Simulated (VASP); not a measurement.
Set up this calculation in VASP 6.6.1, as the native input.

- Task: single point
- Functional: PBE
- Potentials or basis: VASP PAW PBE potentials, release 64 (B, As)
- Cutoff: 500 eV
- k mesh: 4 × 4 × 4
- Occupations: gaussian, width 0.1 eV
- Spin: no spin polarisation
- Dipole correction: no
- Further INCAR settings: ALGO = Normal; EDIFF = 1e-06; NBANDS = 24

The structure of B3As4 lies in POSCAR:

```
B3As4
1.0
    4.7783040978      0.0000000000      0.0000000000
    0.0000000000      4.7783040978      0.0000000000
    0.0000000000      0.0000000000      4.7783040978
B As
3 4
Direct
    0.5000000000      0.0000000000      0.5000000000
    0.0000000000      0.5000000000      0.5000000000
    0.5000000000      0.5000000000      0.0000000000
    0.7520202539      0.7520202539      0.2479797461
    0.2479797461      0.2479797461      0.2479797461
    0.7520202539      0.2479797461      0.7520202539
    0.2479797461      0.7520202539      0.7520202539
```

The input as run:

INCAR

```
PREC = Accurate
ENCUT = 500
EDIFF = 1E-6
ISMEAR = 0
SIGMA = 0.1
LREAL = F
LASPH = T
NELM = 120
ALGO = Normal
ISIF = 2
LWAVE = F
LCHARG = F
GGA = PE
NBANDS = 24
GGA_COMPAT = F
```

KPOINTS

```
regular mesh
0
Gamma
  4 4 4
```

Potentials or basis: VASP PAW PBE potentials, release 64 (B, As).

The run is started by

```sh
$ cat potpaw_PBE.64/B/POTCAR potpaw_PBE.64/As/POTCAR > POTCAR
$ mpirun -np 1 vasp_std > vasp.out
```

It gave:

- Pressure: -0.2 GPa
- Largest force: 0.040 eV/Å
- Band gap on the k mesh: zero (an odd number of electrons rules out a gap without spin polarisation)

Caveat: an odd number of electrons without spin polarisation forces a metal; a magnetic or distorted state may lie lower.

Wall time 19 s on 1 thread of Intel Xeon 8481C, with other jobs on the host, peak memory 0.2 GiB.
